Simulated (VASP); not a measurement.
Here is a VASP 6.6.1 calculation.

File INCAR:

```
SYSTEM = W
ALGO     = Normal         ! electronic algorithm
EDIFF    = 1E-8           ! SCF threshold, eV
ENCUT    = 600            ! plane-wave cutoff, eV
GGA      = PS             ! functional
IBRION   = 6              ! ionic algorithm
ISIF     = 3              ! what is computed and relaxed
ISMEAR   = -1             ! smearing method
LASPH    = .True.         ! aspherical terms in the spheres
LCHARG   = .True.         ! write CHGCAR
LREAL    = .False.        ! projectors in reciprocal space
LWAVE    = .False.        ! write WAVECAR
NELM     = 60             ! most SCF steps
NFREE    = 2            
NSW      = 1              ! ionic steps
POTIM    = 0.015          ! step
PREC     = Accurate       ! precision mode
SIGMA    = 0.15           ! smearing width, eV
```

File KPOINTS:

```
k-points
0
Gamma
  20 20 20
  0 0 0
```

File POSCAR:

```
W
1.0
    0.0000000000      1.9850561180      1.9850561180
    1.9850561180      0.0000000000      1.9850561180
    1.9850561180      1.9850561180      0.0000000000
W
1
Direct
    0.0000000000      0.0000000000      0.0000000000
```

Potentials or basis: VASP PAW PBE potentials, release 64 (W_sv).

Launch:

```sh
$ cat potpaw_PBE.64/W_sv/POTCAR > POTCAR
$ mpirun -np 1 vasp_std > vasp.out
```

**Question.** Predict the elastic constants C11, C12, C44.

**Answer.** 142, 428, -72 GPa.

**Question.** What does it give for the Voigt bulk modulus?

**Answer.** 332 GPa.

Clamped-ion elastic tensor (GPa):
```
142 428 428   0   0   0
428 142 428   0   0   0
428 428 142   0   0   0
  0   0   0 -72   0   0
  0   0   0   0 -72   0
  0   0   0   0   0 -72
```

Note on the elastic constants: the cell is under a pressure of 7.8 GPa, the mean of the first three numbers on the first "in kB" line of OUTCAR. With IBRION = 6, VASP's tables follow a convention in which the nine constants of the upper-left block (C11, C12, …, C33) lack the cell's pressure, while stability, moduli and sound speeds follow from the slopes of stress against strain, which include it. So 7.8 GPa was added to those nine, and the others, such as C44, are unchanged. That makes C11 142 GPa in place of 134, and the Voigt bulk modulus 332 GPa in place of 324.

Caveat: the cell is under stress, which shifts elastic constants; the elastic tensor has a negative eigenvalue, so either the cell is unstable as it stands or the mesh is too thin; the PAW data sets were made with another functional, which shifts forces and pressure a little.

Cost: the PBEsol elastic-constant run behind this took 11 min of wall time on one MPI rank of Intel Xeon 6975P-C (Granite Rapids). The host was shared with other jobs.
